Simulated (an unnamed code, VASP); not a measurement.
# Rb: VASP beside the unnamed code

File POSCAR:

```
Rb
1.0
    0.0000000000      3.5836233473      3.5836233473
    3.5836233473      0.0000000000      3.5836233473
    3.5836233473      3.5836233473      0.0000000000
Rb
1
Direct
    0.0000000000      0.0000000000      0.0000000000
```

The input INCAR.step1:

```
SYSTEM = Rb
  ALGO = Normal
  EDIFF = 1E-5
  ENCUT = 520
  GGA = PE
  ISIF = 2
  ISMEAR = 0
  LASPH = .True.
  LCHARG = .False.
  LREAL = .False.
  LWAVE = .True.
  NBANDS = 10
  NELM = 100
  PREC = Accurate
  SIGMA = 0.05
```

Contents of INCAR.step2:

```
SYSTEM = Rb
  ALGO = Normal
  EDIFF = 1E-6
  ENCUT = 520
  GGA = PE
  HFSCREEN = 0.2079
  ISIF = 2
  ISMEAR = 0
  ISTART = 1
  LASPH = .True.
  LCHARG = .False.
  LHFCALC = .True.
  LREAL = .False.
  LWAVE = .False.
  NBANDS = 10
  NELM = 100
  PREC = Accurate
  PRECFOCK = Normal
  SIGMA = 0.05
```

The input KPOINTS:

```
k-points
0
Gamma
  6 6 6
  0 0 0
```

Input for the unnamed code:

```yaml
crystal:
  lattice:
    - [0.0, 3.5836233473, 3.5836233473]
    - [3.5836233473, 0.0, 3.5836233473]
    - [3.5836233473, 3.5836233473, 0.0]
  atoms:
    - { symbol: Rb, position: [0.0, 0.0, 0.0] }
basis:
  ecutwfc: 420
  ecutrho_ratio: 4
kpoints:
  mp_grid: { grid: [6, 6, 6] }
hamiltonian:
  xc: hse06
scf:
  occupations: { method: gaussian, width: 0.05 }
output:
  forces: true
  stress: true
  eigenvalues: true
```

Alike in both runs: task single point; functional HSE06; k mesh 6 × 6 × 6; occupations gaussian, width 0.05 eV; no spin polarisation.

|  | VASP | unnamed code |
| --- | --- | --- |
| version | VASP 6.6.1 | unnamed code |
| potentials or method | VASP PAW PBE potentials, release 64 (Rb_sv) | scalar-relativistic, plane waves, PAW |
| plane-wave cutoff (eV) | 520 | 420 |
| valence electrons in the cell | 9 | 9 |

```csv
,VASP,unnamed code,unnamed code less VASP
gap on the k mesh at the Fermi level (eV),none,none,-
pressure (GPa),0.1,0.1,+0.01
```

A gap of «none» marks a metal or a gap that the smearing closes. The functional is the same, so the differences come from potentials, cutoffs and numerics. The unnamed code's warnings: filled band counts differ across k points, stress exchange threshold loose, stress scf threshold loose.
